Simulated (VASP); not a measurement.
# BaTiO3 (P1) in VASP: further runs, part 2 of 2

VASP 6.6.1. Earlier steps stand in the parts before.

## 3. Single point, PBE (strain +0.0187 x Voigt [0, 0, 0, 0, 0, 1])

Contents of INCAR:

```
SYSTEM = BaTiO3
PREC     = Accurate       ! precision mode
ENCUT    = 520            ! plane-wave cutoff, eV
EDIFF    = 1E-6           ! SCF threshold, eV
ISMEAR   = 0              ! smearing method
SIGMA    = 0.05           ! smearing width, eV
LREAL    = .False.        ! projectors in reciprocal space
LASPH    = .True.         ! aspherical terms in the spheres
NELM     = 60             ! most SCF steps
ALGO     = Normal         ! electronic algorithm
ISIF     = 2              ! what is computed and relaxed
LWAVE    = .False.        ! write WAVECAR
LCHARG   = .False.        ! write CHGCAR
GGA      = PE             ! functional
NBANDS   = 28             ! bands
```

Contents of KPOINTS:

```
regular mesh
0
Gamma
  6 6 6
  0 0 0
```

Contents of POSCAR:

```
BaTiO3
1.0
    2.8785261909      1.6797643451      2.3563003940
   -2.8476151912      1.6262249232      2.3563003940
   -0.0309109997     -3.3059892684      2.3563003940
Ba Ti O
1 1 3
Direct
    0.0049545205      0.0049545205      0.0049545205
    0.5191875227      0.5191875227      0.5191875227
    0.4883938465      0.4883938465      0.9777702638
    0.4883938465      0.9777702638      0.4883938465
    0.9777702638      0.4883938465      0.4883938465
```

Potentials or basis: VASP PAW PBE potentials, release 64 (Ba_sv, Ti_sv, O).

Launch:

```
cat potpaw_PBE.64/Ba_sv/POTCAR potpaw_PBE.64/Ti_sv/POTCAR potpaw_PBE.64/O/POTCAR > POTCAR
mpirun -np 1 vasp_std > vasp.out
```

OUTCAR:

```text
SYSTEM = BaTiO3
   PREC = Accurate
   ENCUT = 520
   EDIFF = 1E-6
   ISMEAR = 0
   LREAL = .False.
   LASPH = .True.
   NELM = 60
   ISIF = 2
   GGA = PE

 ion  position               nearest neighbor table
   1  0.005  0.005  0.005-   4 2.78   3 2.78   5 2.79   5 2.84   5 2.84   3 2.87   3 2.87   4 2.89
                             4 2.89   4 2.97   3 2.98   5 2.98   2 3.43   2 3.45   2 3.48   2 3.50
   2  0.519  0.519  0.519-   4 1.86   3 1.87   5 1.88   4 2.20   3 2.21   5 2.22   1 3.43   1 3.45
                             1 3.48   1 3.50   1 3.52   1 3.54   1 3.57   1 3.64
   3  0.488  0.488  0.978-   2 1.87   2 2.21   1 2.78   1 2.87   1 2.87   1 2.98
   4  0.488  0.978  0.488-   2 1.86   2 2.20   1 2.78   1 2.89   1 2.89   1 2.97
   5  0.978  0.488  0.488-   2 1.88   2 2.22   1 2.79   1 2.84   1 2.84   1 2.98

  LATTYP: Found a triclinic cell.
 ALAT       =     5.7263916734
 B/A-ratio  =     0.7127745501
 C/A-ratio  =     1.0079667542
 COS(alpha) =     0.0001366003
 COS(beta)  =     0.5014031971
 COS(gamma) =     0.7090569565

  Lattice vectors:

 A1 = (  -5.7261413821,  -0.0535394219,   0.0000000000)
[... 184 lines left out ...]

 val. band max:        3.4361188936   @ k =   0.5000   0.5000   0.5000
 cond. band min:       5.9863406432   @ k =   0.0000   0.0000   0.0000
 fundamental gap:      2.5502217496
 Fermi energy:         3.7251730214

 k-point     1 :       0.0000    0.0000    0.0000
  band No.  band energies     occupation
      1     -52.8618      2.00000
      2     -29.1246      2.00000
      3     -29.1176      2.00000
      4     -29.1065      2.00000
      5     -21.4676      2.00000
      6     -13.2796      2.00000
[... 733 lines left out ...]
     27      11.2700      0.00000
     28      11.9477      0.00000

 [... further k-points ...]

------------------------ aborting loop because EDIFF is reached ----------------------------------------

  FORCE on cell =-STRESS in cart. coord.  units (eV):
  Direction    XX          YY          ZZ          XY          YZ          ZX
  --------------------------------------------------------------------------------------
  -------------------------------------------------------------------------------------
  Total        0.7031842      0.6980490      0.6503495     -0.8265890      0.0036040      0.0681342
  in kB       16.8396185     16.7166418     15.5743504    -19.7948750      0.0863080      1.6316547
  external PRESSURE =      16.3768702 kB  Pullay stress =       0.0000000 kB

 VOLUME and BASIS-vectors are now :
 -----------------------------------------------------------------------------
  energy-cutoff  :      520.00
  volume of cell :       66.90
      direct lattice vectors                 reciprocal lattice vectors
     2.878526191  1.679764345  2.356300394     0.173710125  0.099202917  0.141464702
    -2.847615191  1.626224923  2.356300394    -0.175595756  0.102468927  0.141464702
    -0.030911000 -3.305989268  2.356300394     0.001885632 -0.201671844  0.141464702

 POSITION                                       TOTAL-FORCE (eV/Angst)
 -----------------------------------------------------------------------------------
      0.00000     -0.00000      0.03502         0.001109     -0.000380     -0.043920
     -0.00000     -0.00000      3.67009         0.103794     -0.003084     -0.089883
     -0.01513     -1.61787      4.60553         0.035213     -0.032681      0.043111
     -1.39356      0.79584      4.60553        -0.100863      0.078822      0.083912
      1.40868      0.82204      4.60553        -0.039254     -0.042677      0.006779
 -----------------------------------------------------------------------------------
    total drift:                               -0.000465      0.000010      0.000088

  FREE ENERGIE OF THE ION-ELECTRON SYSTEM (eV)
  ---------------------------------------------------
  free  energy   TOTEN  =       -40.0470415533 eV

  energy  without entropy=      -40.0470415533  energy(sigma->0) =      -40.04704155
```

OSZICAR:

```text
N       E                     dE             d eps       ncg     rms          rms(c)
DAV:   1     0.436946537985E+03    0.43695E+03   -0.20788E+04  6272   0.154E+03
DAV:   2    -0.289347554240E+01   -0.43984E+03   -0.41900E+03  7160   0.425E+02
DAV:   3    -0.482727772975E+02   -0.45379E+02   -0.44948E+02  8616   0.135E+02
DAV:   4    -0.505486014217E+02   -0.22758E+01   -0.22706E+01  9552   0.258E+01
DAV:   5    -0.506164011409E+02   -0.67800E-01   -0.67789E-01  8540   0.350E+00    0.235E+01
DAV:   6    -0.403212977847E+02    0.10295E+02   -0.56472E+01  9576   0.680E+01    0.104E+01
DAV:   7    -0.402607784462E+02    0.60519E-01   -0.12568E+01  8564   0.265E+01    0.727E+00
DAV:   8    -0.400548037481E+02    0.20597E+00   -0.60477E-01  7516   0.715E+00    0.393E+00
DAV:   9    -0.400805087313E+02   -0.25705E-01   -0.47162E-01  9404   0.628E+00    0.178E+00
DAV:  10    -0.400516697323E+02    0.28839E-01   -0.19244E-01  7540   0.431E+00    0.596E-01
DAV:  11    -0.400473333987E+02    0.43363E-02   -0.25338E-02  7760   0.938E-01    0.207E-01
DAV:  12    -0.400472814483E+02    0.51950E-04   -0.41694E-03  8348   0.586E-01    0.134E-01
DAV:  13    -0.400470312679E+02    0.25018E-03   -0.87220E-04  8004   0.304E-01    0.150E-02
DAV:  14    -0.400470431447E+02   -0.11877E-04   -0.62981E-05  9364   0.592E-02    0.144E-02
DAV:  15    -0.400470420291E+02    0.11157E-05   -0.16548E-05  8164   0.381E-02    0.514E-03
DAV:  16    -0.400470415533E+02    0.47579E-06   -0.23459E-06  5420   0.163E-02
   1 F= -.40047042E+02 E0= -.40047042E+02  d E =-.399749E-18
```

stdout:

```text
POSCAR found type information on POSCAR BaTiO
 POSCAR found :  3 types and       5 ions
 scaLAPACK will be used
 LDA part: xc-table for (Slater+PW92), standard interpolation
 POSCAR, INCAR and KPOINTS ok, starting setup
 FFT: planning ... GRIDC
 FFT: planning ... GRID_SOFT
 FFT: planning ... GRID
 WAVECAR not read
 entering main loop
```

Wall time 3 min (1 thread of Intel Xeon Platinum 8488C (Sapphire Rapids), shared host); peak memory 0.32 GiB.

Results:

```yaml
Free_energy: -40.0470 eV
Pressure: 1.6 GPa
Largest_force: 0.153 eV/Å
Band_gap_on_the_k_mesh: 2.55 eV (least direct gap 3.06 eV)
```

Forces in eV/Å, atoms in the order of the input:
```
Ba   0.001  0.000 -0.044
Ti   0.104 -0.003 -0.090
O    0.035 -0.033  0.043
O   -0.101  0.079  0.084
O   -0.039 -0.043  0.007
```

Caveat: the cell differs from its parent crystal (strain +0.0187 x Voigt [0, 0, 0, 0, 0, 1]); spin-orbit coupling is left out, which moves the levels of the heavy elements. A k mesh can miss the band edges.
